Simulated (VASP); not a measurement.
Input of a VASP 6.6.1 run:

Contents of INCAR:

```
ALGO = Normal
EDIFF = 1E-6
ENCUT = 520
GGA = PS
GGA_COMPAT = False
ISIF = 2
ISMEAR = 0
LASPH = True
LCHARG = True
LELF = True
LREAL = Auto
LVHAR = True
LWAVE = False
NBANDS = 264
NELM = 120
NELMDL = -8
PREC = Accurate
SIGMA = 0.03
```

The input KPOINTS:

```
k-points
0
Gamma
  1 1 1
```

POSCAR

```
AlGa24H9C3N24
1.0
    9.5670000000      0.0000000000      0.0000000000
    0.0000000000     10.3700000000      0.0000000000
    0.0000000000      0.0000000000     19.1823400000
Ga N Al C H
24 24 1 3 9
Direct
    0.1666670000      0.0000000000      0.1303280000
    0.0000000000      0.2500000000      0.1783190000
    0.0004000700      0.0038984000      0.2817507300
    0.1677903100      0.2676854000      0.3127894100
    0.1666670000      0.5000000000      0.1303280000
    0.0000000000      0.7500000000      0.1783190000
    0.0000464800      0.5022244900      0.2818100400
    0.1669604100      0.7660687900      0.3097604100
    0.5000000000      0.0000000000      0.1303280000
    0.3333330000      0.2500000000      0.1783190000
    0.3328692600      0.0039723100      0.2786567700
    0.4997529500      0.2689317800      0.3112988200
    0.5000000000      0.5000000000      0.1303280000
    0.3333330000      0.7500000000      0.1783190000
    0.3333155300      0.5052466600      0.2813285700
    0.4991508000      0.7587035200      0.3253017600
    0.8333330000      0.0000000000      0.1303280000
    0.6666670000      0.2500000000      0.1783190000
    0.6678044500      0.0039027700      0.2787610600
    0.8326023700      0.2677762600      0.3125507600
    0.8333330000      0.5000000000      0.1303280000
    0.6666670000      0.7500000000      0.1783190000
    0.6664879100      0.5052384200      0.2814908300
    0.8326066900      0.7660024400      0.3098698500
    0.1666670000      0.1885000000      0.1303280000
    0.0000000000      0.4385000000      0.1783190000
    0.0001914000      0.1895980400      0.2817833800
    0.1673265800      0.4429345400      0.3225452700
    0.1666670000      0.6885000000      0.1303280000
    0.0000000000      0.9385000000      0.1783190000
   -0.0001834000      0.6880102300      0.2804106600
    0.1680583400      0.9409017900      0.3208509000
    0.5000000000      0.1885000000      0.1303280000
    0.3333330000      0.4385000000      0.1783190000
    0.3335319500      0.1897229900      0.2795000000
    0.4998530800      0.4435744400      0.3222788700
    0.5000000000      0.6885000000      0.1303280000
    0.3333330000      0.9385000000      0.1783190000
    0.3358530200      0.6916076000      0.2801278700
    0.5004596500      0.9478552900      0.3257203900
    0.8333330000      0.1885000000      0.1303280000
    0.6666670000      0.4385000000      0.1783190000
    0.6664210900      0.1896875100      0.2800837800
    0.8326935800      0.4429490400      0.3225197400
    0.8333330000      0.6885000000      0.1303280000
    0.6666670000      0.9385000000      0.1783190000
    0.6633576100      0.6916516700      0.2807339800
    0.8327968100      0.9408183800      0.3204558900
    0.5000932300      1.0040708400      0.4238282200
    0.6755345800      1.0877580000      0.4553938700
    0.3309420100      1.1038199600      0.4509658400
    0.4916980300      0.7982075800      0.4433504400
    0.7707310100      1.0449025900      0.4333191400
    0.6758232400      1.1919114400      0.4433201200
    0.6827067900      1.0817445100      0.5126343700
    0.2348044100      1.0698634700      0.4254273900
    0.3150981700      1.0959607700      0.5077102100
    0.3434306300      1.2080173700      0.4408578700
    0.3905247100      0.8168986700      0.4188723200
    0.5966993100      0.8121178000      0.4221231700
    0.4872368700      0.7317053500      0.4870866500
```

Potentials or basis: VASP PAW PBE potentials, release 64 (Ga_d, N, Al, C, H).

Run with:

```bash
$ cat potpaw_PBE.64/Ga_d/POTCAR potpaw_PBE.64/N/POTCAR potpaw_PBE.64/Al/POTCAR potpaw_PBE.64/C/POTCAR potpaw_PBE.64/H/POTCAR > POTCAR
$ mpirun -np 1 vasp_gam > vasp.out
```

(1) Predict the largest force.

(2) Estimate the band gap on the k mesh.

## Answers

(1) 2.689 eV/Å.

(2) 0.80 eV.

Caveat: the k points lie up to 0.66 Å⁻¹ apart; there is no dipole correction, which matters where the two faces differ; semilocal functionals underestimate gaps, and a narrow one can read as zero; the PAW data sets were made with another functional, which shifts forces and pressure a little.

Run time: the PBEsol single point behind this (61 atoms in its input) took 58 min (wall time) on one MPI rank of Intel Xeon 8259CL. The host was shared with other jobs, which can slow a run.
